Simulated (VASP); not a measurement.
Input of a VASP 6.6.1 run:

The input INCAR:

```
PREC = Accurate
ENCUT = 520
EDIFF = 1E-6
ISMEAR = 0
SIGMA = 0.1
LREAL = F
LASPH = T
NELM = 60
ALGO = Fast
ISIF = 2
LWAVE = F
LCHARG = F
GGA = PE
NBANDS = 28
```

The input KPOINTS:

```
Automatic mesh
0
Gamma
  10 10 4
```

POSCAR

```
Ta2SiI2
1.0
    3.8222691783      0.0000000000      0.0000000000
    0.0000000000      3.8222691783      0.0000000000
    0.0000000000      0.0000000000      9.1035566518
Ta Si I
2 1 2
Direct
    0.0000000000      0.5000000000      0.5000000000
    0.5000000000      0.0000000000      0.5000000000
    0.0000000000      0.0000000000      0.0000000000
    0.5000000000      0.5000000000      0.2500918199
    0.5000000000      0.5000000000      0.7499081801
```

Potentials or basis: VASP PAW PBE potentials, release 64 (Ta_pv, Si, I).

Launch:

```sh
$ cat potpaw_PBE.64/Ta_pv/POTCAR potpaw_PBE.64/Si/POTCAR potpaw_PBE.64/I/POTCAR > POTCAR
$ mpirun -np 1 vasp_std > vasp.out
```

Q: Predict the largest force.

A: 0.009 eV/Å.

Q: Predict the pressure.

A: 0.0 GPa.

Forces on the atoms (eV/Å):
```
Ta   0.000  0.000  0.000
Ta   0.000  0.000  0.000
Si   0.000  0.000  0.000
I    0.000  0.000 -0.009
I    0.000  0.000  0.009
```

Run time: the PBE single point behind this (5 atoms in its input) took 6.1 min of wall time on one MPI rank of virtual AMD Turin. The host was shared with other jobs, which can slow a run.
